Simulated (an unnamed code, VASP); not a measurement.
# One calculation of GeAs5, two programs

```xyz
6
Lattice="5.7628 0.0000 0.0000 -2.8814 4.9907 0.0000 0.0000 0.0000 4.6904" Properties=species:S:1:pos:R:3 pbc="T T T"
Ge    0.0000    0.0000    0.0000
As    0.0000    3.3271    0.0000
As    2.8814    1.6636    0.0000
As    2.8814    0.0000    2.3452
As    1.4407    2.4954    2.3452
As   -1.4407    2.4954    2.3452
```

Change from the starting cell: species swapped into the SrAg5 type (P6/mmm, No. 191).

Alike in both runs: task single point; functional PBE; k mesh 3 × 3 × 4; occupations gaussian, width 0.1 eV; no spin polarisation.

|  | VASP | unnamed code |
| --- | --- | --- |
| version | VASP 6.6.1 | unnamed code |
| potentials or method | VASP PAW PBE potentials, release 64 (Ge_d, As) | scalar-relativistic, plane waves, PAW |
| plane-wave cutoff (eV) | 520 | 420 |
| valence electrons in the cell | 39 | 89 |

|  | VASP | unnamed code | unnamed code less VASP |
| --- | --- | --- | --- |
| gap on the k mesh at the Fermi level (eV) | none | none | - |
| pressure (GPa) | -1.8 | -1.9 | -0.05 |
| traceless stress, the component that is largest in VASP (GPa) | 2.49 | 2.48 | -0.011 |

A gap of «none» marks a metal or a gap that the smearing closes. VASP's potentials hold 39 valence electrons a cell and the unnamed code's 89, so a difference there can come from the potentials and not from the codes.

The k mesh is coarse, so the values compare programs but aren't converged.

How long it took:

|  | VASP | unnamed code |
| --- | --- | --- |
| wall time | not given | 2.6 s |
| run on | 1 core | 1 thread |
| processor | virtual AMD Turin | Intel Xeon 6975P-C (Granite Rapids) |
| launch command | `mpirun -np 1 vasp_std > vasp.out` | `dft run input.yaml --threads 1 --pin off --max-ram 2560MiB --backend cpu --events-out ev --progress --plain --runs-dir out` |

Each run was timed once on a host shared with other jobs, which can slow it. A run may also have computed things that aren't shown. The unnamed code was a development build. These times show the scale of the cost.
